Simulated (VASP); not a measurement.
# Ta (Im-3m) in VASP: further runs

Runs on Ta. Level: PBEsol. Tasks: single point.

Program: VASP 6.6.1. These are calculated values, not measurements. Logs are shortened: lines on timing, memory, paths and dates and some standing lists are left out, and cuts for length are marked.

### Step 1. The cell of the first run

Symmetry: Im-3m, No. 229, cubic system. The conventional cell has a = 3.284 Å, b = 3.284 Å, c = 3.284 Å, α = 90.00°, β = 90.00°, γ = 90.00°. Ta (site symmetry m-3m) has 14 Ta at 2.84 to 3.28 Å within 3.7 Å.

### Step 2. Single point, PBEsol

INCAR

```
PREC     = Accurate       # precision mode
ENCUT    = 500            # plane-wave cutoff, eV
EDIFF    = 1E-6           # SCF threshold, eV
ISMEAR   = -1             # smearing method
SIGMA    = 0.1            # smearing width, eV
LREAL    = False          # projectors in reciprocal space
LASPH    = True           # aspherical terms in the spheres
NELM     = 120            # most SCF steps
ALGO     = Normal         # electronic algorithm
ISIF     = 2              # what is computed and relaxed
LWAVE    = False          # write WAVECAR
LCHARG   = False          # write CHGCAR
GGA      = PS             # functional
NBANDS   = 12             # bands
GGA_COMPAT= False
```

KPOINTS

```
regular mesh
0
Gamma
  22 22 22
```

POSCAR

```
Ta
1.0
   -1.6418920544      1.6418920544      1.6418920544
    1.6418920544     -1.6418920544      1.6418920544
    1.6418920544      1.6418920544     -1.6418920544
Ta
1
Direct
    0.0000000000      0.0000000000      0.0000000000
```

Potentials or basis: VASP PAW PBE potentials, release 64 (Ta_pv).

Command:

```
> cat potpaw_PBE.64/Ta_pv/POTCAR > POTCAR
> mpirun -np 1 vasp_std > vasp.out
```

OUTCAR:

```text
PREC = Accurate
   ENCUT = 500
   EDIFF = 1E-6
   ISMEAR = -1
   LREAL = False
   LASPH = True
   NELM = 120
   ISIF = 2
   GGA = PS

 ion  position               nearest neighbor table
   1  0.000  0.000  0.000-

  LATTYP: Found a body centered cubic cell.
 ALAT       =     3.2837841088

  Lattice vectors:

 A1 = (  -1.6418920544,   1.6418920544,   1.6418920544)
 A2 = (   1.6418920544,  -1.6418920544,   1.6418920544)
 A3 = (   1.6418920544,   1.6418920544,  -1.6418920544)

Analysis of symmetry for initial positions (statically):
=====================================================================
 Subroutine PRICEL returns:
 Original cell was already a primitive cell.

 Routine SETGRP: Setting up the symmetry group for a
 body centered cubic supercell.

 Subroutine GETGRP returns: Found 48 space group operations
 (whereof 48 operations were pure point group operations)
 out of a pool of 48 trial point group operations.

The static configuration has the point symmetry O_h .

Analysis of symmetry for dynamics (positions and initial velocities):
=====================================================================
 Subroutine PRICEL returns:
 Original cell was already a primitive cell.

 Routine SETGRP: Setting up the symmetry group for a
 body centered cubic supercell.

 Subroutine GETGRP returns: Found 48 space group operations
 (whereof 48 operations were pure point group operations)
 out of a pool of 48 trial point group operations.

The dynamic configuration has the point symmetry O_h .

 Subroutine INISYM returns: Found 48 space group operations
 (whereof 48 operations are pure point group operations),
 and found     1 'primitive' translations

----------------------------------------------------------------------------------------

                                     Primitive cell

  volume of cell :      17.7049

  direct lattice vectors                    reciprocal lattice vectors
    -1.641892054  1.641892054  1.641892054     0.000000000  0.304526719  0.304526719
     1.641892054 -1.641892054  1.641892054     0.304526719  0.000000000  0.304526719
     1.641892054  1.641892054 -1.641892054     0.304526719  0.304526719  0.000000000

  length of vectors
     2.843840459  2.843840459  2.843840459     0.430665816  0.430665816  0.430665816

  position of ions in fractional coordinates (direct lattice)
     0.000000000  0.000000000  0.000000000
[... 81 lines left out ...]
   NFREE  =      0    steps in history (QN), initial steepest desc. (CG)
   ISIF   =      2    stress and relaxation
   ISYM   =      2    0-nonsym 1-usesym 2-fastsym
   POTIM  = 0.5000    time-step for ionic-motion
   TEBEG  =    0.0;   TEEND  =   0.0 temperature during run
   PSTRESS=    0.0 pullay stress
   NELECT =      11.0000    total number of electrons
   NUPDOWN=      -1.0000    fix difference up-down
   EMIN   =  10.00;   EMAX   =-10.00  energy-range for DOS
   EFERMI =   0.00;   METHOD = LEGACY
   ISMEAR =    -1;   SIGMA  =   0.10  broadening in eV -4-tet -1-fermi 0-gaus
   EFERMI_NEDOS =   21; number of points for ismear=-14 and -15
   IALGO  =     38    algorithm
   IMIX   =      4    mixing-type and parameters
     AMIX     =   0.40;   BMIX     =  1.00
     AMIX_MAG =   1.60;   BMIX_MAG =  1.00
  volume/ion in A,a.u.               =      17.70       119.48
  Fermi-wavevector in a.u.,A,eV,Ry     =   1.396929  2.639814 26.550569  1.951412
  Thomas-Fermi vector in A             =   2.520236
   LORBIT       =      0    0 simple, 1 ext, 2 COOP (PROOUT), +10 PAW based schemes
   GGA     = PS    functional components
   LHFCALC =     F    Hartree Fock is set to
   AEXX    =    0.0000 exact exchange contribution
   IVDW    =     0    specifies the selected vdW correction
   LEPSILON=     F    determine dielectric tensor
   LRPA    =     F    only Hartree local field effects (RPA)
 non-spin polarized calculation
  energy-cutoff  :      500.00
  volume of cell :       17.70
 maximum number of plane-waves:       466
 NGX is ok and might be reduce to    24

 number of electron      11.0000002 magnetization

 Free energy of the ion-electron system (eV)
  ---------------------------------------------------
  ext. energy  EPLUGINS =         0.00000000
  ---------------------------------------------------
  free energy    TOTEN  =       -12.57217696 eV

  energy without entropy =      -12.52898860  energy(sigma->0) =      -12.55058278

 E-fermi :   5.4665     XC(G=0): -12.8165

 val. band max:        5.4627763742   @ k =  -0.2727   0.2727   0.1364
 cond. band min:       5.4711079127   @ k =  -0.4091   0.5000   0.1818
 fundamental gap:      0.0083315384
 Fermi energy:         5.4664729020

 k-point     1 :       0.0000    0.0000    0.0000
  band No.  band energies     occupation
      1     -27.4953      2.00000
      2     -27.4953      2.00000
      3     -27.4953      2.00000
      4      -2.5353      2.00000
      5       6.1804      0.00159
      6       6.1804      0.00159
      7       6.1804      0.00159
      8       9.5118      0.00000
      9       9.5118      0.00000
     10      20.5817      0.00000
     11      20.5817      0.00000
     12      20.5817      0.00000
[... 331 lines left out ...]
 k-point    24 :       0.1364    0.0909    0.0000
  band No.  band energies     occupation
      1     -27.9401      2.00000
      2     -27.6114      2.00000
      3     -27.5299      2.00000
      4      -0.9072      2.00000
      5       5.3374      1.56841
      6       5.4738      0.96344
      7       7.9801      0.00000
      8       8.5561      0.00000
      9       9.7832      0.00000
     10      20.1799      0.00000
     11      21.7502      0.00000
     12      22.6424      0.00000

 [... further k-points ...]

------------------------ aborting loop because EDIFF is reached ----------------------------------------

  FORCE on cell =-STRESS in cart. coord.  units (eV):
  Direction    XX          YY          ZZ          XY          YZ          ZX
  --------------------------------------------------------------------------------------
  -------------------------------------------------------------------------------------
  Total       -0.0090326     -0.0090326     -0.0090326     -0.0000000     -0.0000000      0.0000000
  in kB       -0.8173872     -0.8173872     -0.8173872     -0.0000000     -0.0000000      0.0000000
  external PRESSURE =      -0.8173872 kB  Pullay stress =       0.0000000 kB

 VOLUME and BASIS-vectors are now :
 -----------------------------------------------------------------------------
  energy-cutoff  :      500.00
  volume of cell :       17.70
      direct lattice vectors                 reciprocal lattice vectors
    -1.641892054  1.641892054  1.641892054     0.000000000  0.304526719  0.304526719
     1.641892054 -1.641892054  1.641892054     0.304526719  0.000000000  0.304526719
     1.641892054  1.641892054 -1.641892054     0.304526719  0.304526719  0.000000000

 POSITION                                       TOTAL-FORCE (eV/Angst)
 -----------------------------------------------------------------------------------
      0.00000      0.00000      0.00000        -0.000000     -0.000000      0.000000
 -----------------------------------------------------------------------------------
    total drift:                                0.000000      0.000000     -0.000000

  FREE ENERGIE OF THE ION-ELECTRON SYSTEM (eV)
  ---------------------------------------------------
  free  energy   TOTEN  =       -12.5721769624 eV

  energy  without entropy=      -12.5289886019  energy(sigma->0) =      -12.55058278
```

OSZICAR:

```text
N       E                     dE             d eps       ncg     rms          rms(c)
DAV:   1     0.585716228585E+02    0.58572E+02   -0.59499E+03  7888   0.852E+02
DAV:   2    -0.120842159139E+02   -0.70656E+02   -0.68837E+02  8756   0.240E+02
DAV:   3    -0.130686127432E+02   -0.98440E+00   -0.97814E+00  9380   0.268E+01
DAV:   4    -0.130710670721E+02   -0.24543E-02   -0.24541E-02  8712   0.149E+00
DAV:   5    -0.130710748832E+02   -0.78112E-05   -0.78112E-05  9424   0.788E-02    0.142E+01
DAV:   6    -0.126894389560E+02    0.38164E+00   -0.29903E-01  9316   0.579E+00    0.693E+00
DAV:   7    -0.125737469023E+02    0.11569E+00   -0.26729E-01  9152   0.504E+00    0.369E-01
DAV:   8    -0.125722302436E+02    0.15167E-02   -0.78003E-03  8440   0.775E-01    0.145E-01
DAV:   9    -0.125721802983E+02    0.49945E-04   -0.14645E-04  9120   0.129E-01    0.237E-02
DAV:  10    -0.125721770528E+02    0.32455E-05   -0.31493E-06  8800   0.192E-02    0.277E-03
DAV:  11    -0.125721769624E+02    0.90447E-07   -0.91173E-08  4708   0.334E-03
   1 F= -.12572177E+02 E0= -.12550583E+02  d E =-.431884E-01
```

stdout:

```text
POSCAR found type information on POSCAR Ta
 POSCAR found :  1 types and       1 ions
 scaLAPACK will be used
 -----------------------------------------------------------------------------
|                                                                             |
|                                                                             |
|     You enforced a specific xc type in the INCAR file but a different       |
|     I HOPE YOU KNOW WHAT YOU ARE DOING!                                     |
|                                                                             |
 -----------------------------------------------------------------------------

 LDA part: xc-table for (Slater+PW92), standard interpolation
 POSCAR, INCAR and KPOINTS ok, starting setup
 FFT: planning ... GRIDC
 FFT: planning ... GRID_SOFT
 FFT: planning ... GRID
 WAVECAR not read
 entering main loop
```

Wall time 31 s (1 thread of Intel Xeon 8481C, shared host); peak memory 0.19 GiB.

Results:

```yaml
Free_energy: -12.5722 eV
Pressure: -0.1 GPa
Band_gap_on_the_k_mesh: zero (an odd number of electrons rules out a gap without spin polarisation)
```

Caveat: the PAW data sets were made with another functional, which shifts forces and pressure a little; spin-orbit coupling is left out, which moves the levels of the heavy elements.

### Step 3. Single point, PBEsol

INCAR

```
ALGO = Normal
EDIFF = 1E-6
ENCUT = 500
GGA = PS
GGA_COMPAT = F
ISIF = 2
ISMEAR = -1
LASPH = T
LCHARG = F
LREAL = F
LWAVE = F
NBANDS = 12
NELM = 120
PREC = Accurate
SIGMA = 0.1
```

KPOINTS

```
k-points
0
Gamma
  13 13 13
```

POSCAR is that of step 2.

Potentials or basis: VASP PAW PBE potentials, release 64 (Ta_pv).

Command:

```
> cat potpaw_PBE.64/Ta_pv/POTCAR > POTCAR
> mpirun -np 1 vasp_std > vasp.out
```

Wall time 7.6 s (1 thread of Intel Xeon 8481C, shared host); peak memory 0.14 GiB.

Results (log left out):

```
Free energy            : -12.5724 eV
Pressure               : 0.2 GPa
Band gap on the k mesh : zero (an odd number of electrons rules out a gap without spin polarisation)
```

Levels at points of the mesh, in eV from the Fermi level:
```tsv
k point	band 2	band 3	band 4	band 5	band 6	band 7	band 8	band 9	band 10	band 11
(0.00, 0.00, 0.00)	-32.95	-32.95	-7.99	0.73	0.73	0.73	4.06	4.06	15.13	15.13
```

Caveat: the PAW data sets were made with another functional, which shifts forces and pressure a little; spin-orbit coupling is left out, which moves the levels of the heavy elements.
